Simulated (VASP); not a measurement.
# AlSn (Pm) in VASP: further runs

AlSn is run at these levels: PBE; tasks: single point.

Program: VASP 6.6.1. These are calculated values, not measurements. Logs are shortened: lines on timing, memory, paths and dates and some standing lists are left out, and cuts for length are marked.

**1. The cell of the first run**

Symmetry: Pm, No. 6, monoclinic system. Conventional cell: a = 4.126 Å, b = 3.307 Å, c = 4.199 Å, α = 90.00°, β = 118.27°, γ = 90.00°. Sn (site symmetry m) has 6 Al at 2.90 to 2.97 Å and 2 Sn at 3.31 Å within 3.8 Å. Al (site symmetry m) has 6 Sn at 2.90 to 2.97 Å and 2 Al at 3.31 Å within 3.8 Å.

**2. Single point, PBE**

File INCAR:

```
PREC = Accurate
ENCUT = 500
EDIFF = 1E-6
ISMEAR = -1
SIGMA = 0.05
LREAL = F
LASPH = T
NELM = 120
ALGO = Normal
ISIF = 2
LWAVE = F
LCHARG = F
GGA = PE
NBANDS = 16
GGA_COMPAT = F
```

File KPOINTS:

```
regular mesh
0
Gamma
  6 6 7
```

File POSCAR:

```
AlSn
1.0
    4.1981056157     -0.0839621123      0.0000000000
   -2.1717661300      3.6776471671      0.0000000000
    0.0000000000      0.0000000000      3.3068470000
Sn Al
1 1
Direct
    0.3333333333      0.6666666667      0.5000000000
    0.0000000000      0.0000000000      0.0000000000
```

Potentials or basis: VASP PAW PBE potentials, release 64 (Sn_d, Al).

The run is started by

```sh
$ cat potpaw_PBE.64/Sn_d/POTCAR potpaw_PBE.64/Al/POTCAR > POTCAR
$ mpirun -np 1 vasp_std > vasp.out
```

OUTCAR:

```text
PREC = Accurate
   ENCUT = 500
   EDIFF = 1E-6
   ISMEAR = -1
   LREAL = F
   LASPH = T
   NELM = 120
   ISIF = 2
   GGA = PE

 ion  position               nearest neighbor table
   1  0.333  0.667  0.500-   2 2.90   2 2.90   2 2.93   2 2.93   2 2.97   2 2.97
   2  0.000  0.000  0.000-   1 2.90   1 2.90   1 2.93   1 2.93   1 2.97   1 2.97

  LATTYP: Found a simple monoclinic cell.
 ALAT       =     4.1256058930
 B/A-ratio  =     0.8015421458
 C/A-ratio  =     1.0177766034
 COS(beta)  =    -0.4736455831

  Lattice vectors:

 A1 = (   2.0263394857,   3.5936850548,   0.0000000000)
 A2 = (   0.0000000000,   0.0000000000,  -3.3068470000)
 A3 = (  -4.1981056157,   0.0839621123,   0.0000000000)

Analysis of symmetry for initial positions (statically):
=====================================================================
 Subroutine PRICEL returns:
 Original cell was already a primitive cell.

 Routine SETGRP: Setting up the symmetry group for a
 simple monoclinic supercell.

 Subroutine GETGRP returns: Found  2 space group operations
 (whereof  2 operations were pure point group operations)
 out of a pool of  4 trial point group operations.

The static configuration has the point symmetry C_1h.

Analysis of symmetry for dynamics (positions and initial velocities):
=====================================================================
 Subroutine PRICEL returns:
 Original cell was already a primitive cell.

 Routine SETGRP: Setting up the symmetry group for a
 simple monoclinic supercell.

 Subroutine GETGRP returns: Found  2 space group operations
 (whereof  2 operations were pure point group operations)
 out of a pool of  4 trial point group operations.

The dynamic configuration has the point symmetry C_1h.

 Subroutine INISYM returns: Found  2 space group operations
 (whereof  2 operations are pure point group operations),
 and found     1 'primitive' translations

----------------------------------------------------------------------------------------

                                     Primitive cell

  volume of cell :      50.4519

  direct lattice vectors                    reciprocal lattice vectors
     4.198105616 -0.083962112  0.000000000     0.241049625  0.142347373  0.000000000
[... 82 lines left out ...]
   LSORBIT =      F    spin-orbit coupling
   LASPH  =      T    aspherical Exc in radial PAW
   ENCUT  =  500.0 eV  36.75 Ry    6.06 a.u.   7.66  7.79  6.03*2*pi/ulx,y,z
   NELM   =    120;   NELMIN=  2; NELMDL= -5     # of ELM steps
   EDIFF  = 0.1E-05   stopping-criterion for ELM
   LREAL  =      F    real-space projection
   EDIFFG = 0.1E-04   stopping-criterion for IOM
   NSW    =      0    number of steps for IOM
   IBRION =     -1    ionic relax: 0-MD 1-quasi-New 2-CG
   NFREE  =      0    steps in history (QN), initial steepest desc. (CG)
   ISIF   =      2    stress and relaxation
   ISYM   =      2    0-nonsym 1-usesym 2-fastsym
   POTIM  = 0.5000    time-step for ionic-motion
   TEBEG  =    0.0;   TEEND  =   0.0 temperature during run
   PSTRESS=    0.0 pullay stress
   NELECT =      17.0000    total number of electrons
   NUPDOWN=      -1.0000    fix difference up-down
   EMIN   =  10.00;   EMAX   =-10.00  energy-range for DOS
   EFERMI =   0.00;   METHOD = LEGACY
   ISMEAR =    -1;   SIGMA  =   0.05  broadening in eV -4-tet -1-fermi 0-gaus
   EFERMI_NEDOS =   21; number of points for ismear=-14 and -15
   IALGO  =     38    algorithm
   IMIX   =      4    mixing-type and parameters
     AMIX     =   0.40;   BMIX     =  1.00
     AMIX_MAG =   1.60;   BMIX_MAG =  1.00
  volume/ion in A,a.u.               =      25.23       170.23
  Fermi-wavevector in a.u.,A,eV,Ry     =   1.139196  2.152769 17.657209  1.297768
  Thomas-Fermi vector in A             =   2.275900
   LORBIT       =      0    0 simple, 1 ext, 2 COOP (PROOUT), +10 PAW based schemes
   GGA     = PE    functional components
   LHFCALC =     F    Hartree Fock is set to
   AEXX    =    0.0000 exact exchange contribution
   IVDW    =     0    specifies the selected vdW correction
   LEPSILON=     F    determine dielectric tensor
   LRPA    =     F    only Hartree local field effects (RPA)
 non-spin polarized calculation
  energy-cutoff  :      500.00
  volume of cell :       50.45
 maximum number of plane-waves:      1294
 NGX is ok and might be reduce to    32
   NGX = 15   NGY = 15   NGZ = 13

 number of electron      16.9999995 magnetization

 Free energy of the ion-electron system (eV)
  ---------------------------------------------------
  ext. energy  EPLUGINS =         0.00000000
  ---------------------------------------------------
  free energy    TOTEN  =        -7.21854951 eV

  energy without entropy =       -7.21548131  energy(sigma->0) =       -7.21701541

 E-fermi :   6.4738     XC(G=0):  -9.5668

 val. band max:        6.4460513480   @ k =   0.1667   0.0000   0.4286
 cond. band min:       6.6150260510   @ k =   0.0000   0.0000   0.1429
 fundamental gap:      0.1689747030
 Fermi energy:         6.4737577627

 k-point     1 :       0.0000    0.0000    0.0000
  band No.  band energies     occupation
      1     -14.9455      2.00000
      2     -14.8230      2.00000
      3     -14.8209      2.00000
      4     -14.8177      2.00000
      5     -14.8141      2.00000
      6      -4.0271      2.00000
[... 433 lines left out ...]
      3     -14.8286      2.00000
      4     -14.8227      2.00000
      5     -14.7988      2.00000
      6      -1.7970      2.00000
[... 8 lines left out ...]
     15      16.4294      0.00000
     16      16.9365      0.00000

 [... further k-points ...]

------------------------ aborting loop because EDIFF is reached ----------------------------------------

  FORCE on cell =-STRESS in cart. coord.  units (eV):
  Direction    XX          YY          ZZ          XY          YZ          ZX
  --------------------------------------------------------------------------------------
  -------------------------------------------------------------------------------------
  Total        0.4112749      0.4115178     -1.0280855      0.4777657      0.0000000      0.0000000
  in kB       13.0606574     13.0683710    -32.6484161     15.1721738      0.0000000      0.0000000
  external PRESSURE =      -2.1731293 kB  Pullay stress =       0.0000000 kB

 VOLUME and BASIS-vectors are now :
 -----------------------------------------------------------------------------
  energy-cutoff  :      500.00
  volume of cell :       50.45
      direct lattice vectors                 reciprocal lattice vectors
     4.198105616 -0.083962112  0.000000000     0.241049625  0.142347373  0.000000000
    -2.171766130  3.677647167  0.000000000     0.005503257  0.275162826  0.000000000
     0.000000000  0.000000000  3.306847000     0.000000000  0.000000000  0.302402863

 POSITION                                       TOTAL-FORCE (eV/Angst)
 -----------------------------------------------------------------------------------
     -0.04848      2.42378      1.65342        -0.165532     -0.007695      0.000000
      0.00000      0.00000      0.00000         0.165532      0.007695      0.000000
 -----------------------------------------------------------------------------------
    total drift:                               -0.000036      0.000147      0.000000

  FREE ENERGIE OF THE ION-ELECTRON SYSTEM (eV)
  ---------------------------------------------------
  free  energy   TOTEN  =        -7.2185495103 eV

  energy  without entropy=       -7.2154813061  energy(sigma->0) =       -7.21701541
```

Wall time 77 s (1 thread of Intel Xeon 8481C, shared host); peak memory 0.2 GiB.

What came out:

| Quantity | Value |
| --- | --- |
| Free energy | -7.2185 eV |
| Pressure | -0.2 GPa |
| Largest force | 0.166 eV/Å |
| Band gap on the k mesh | zero (an odd number of electrons rules out a gap without spin polarisation) |

Forces on the atoms (eV/Å):
```
Sn  -0.166 -0.008  0.000
Al   0.166  0.008  0.000
```

Stress tensor (GPa, compression positive):
```
 1.31  1.52  0.00
 1.52  1.31  0.00
 0.00  0.00 -3.26
```

Caveat: spin-orbit coupling is left out, which moves the levels of the heavy elements.

**3. Single point, PBE**

File INCAR:

```
SYSTEM = AlSn
  PREC = Accurate
  ENCUT = 500
  EDIFF = 1E-6
  ISMEAR = -1
  SIGMA = 0.05
  LREAL = .False.
  LASPH = .True.
  NELM = 120
  ALGO = Normal
  ISIF = 2
  LWAVE = .False.
  LCHARG = .False.
  GGA = PE
  NBANDS = 16
  GGA_COMPAT = .False.
```

File KPOINTS:

```
Automatic mesh
0
Gamma
  6 6 7
  0 0 0
```

POSCAR is that of step 2.

Potentials or basis: VASP PAW PBE potentials, release 64 (Sn_d, Al).

The run is started by

```sh
$ cat potpaw_PBE.64/Sn_d/POTCAR potpaw_PBE.64/Al/POTCAR > POTCAR
$ mpirun -np 1 vasp_std > vasp.out
```

It took 25 s on 1 thread of Intel Xeon 8481C, shared host; peak memory 0.2 GiB.

It converged, with:

```
Free energy            : -7.2185 eV
Pressure               : -0.2 GPa
Largest force          : 0.166 eV/Å
Band gap on the k mesh : zero (an odd number of electrons rules out a gap without spin polarisation)
```

Forces in eV/Å, atoms in the order of the input:
```
Sn  -0.166 -0.008  0.000
Al   0.166  0.008  0.000
```

Stress tensor (GPa, compression positive):
```
 1.31  1.52  0.00
 1.52  1.31  0.00
 0.00  0.00 -3.26
```

Levels at points of the mesh, in eV from the Fermi level:
```csv
k point,band 4,band 5,band 6,band 7,band 8,band 9,band 10,band 11,band 12,band 13
"(0.00, 0.00, 0.00)",-21.29,-21.29,-10.50,-0.38,-0.16,0.61,2.55,2.91,3.33,5.14
"(0.50, 0.00, 0.00)",-21.29,-21.27,-8.55,-6.39,-2.08,0.30,4.51,6.37,7.20,7.98
"(0.00, 0.50, 0.00)",-21.29,-21.28,-8.67,-6.38,-1.87,0.55,4.38,6.44,7.09,7.89
"(0.50, 0.50, 0.00)",-21.29,-21.28,-8.79,-6.37,-1.66,0.82,4.24,6.51,6.98,7.83
```

Caveat: spin-orbit coupling is left out, which moves the levels of the heavy elements.

The gap in the log of VASP goes by the Fermi energy; the results here count the filled bands.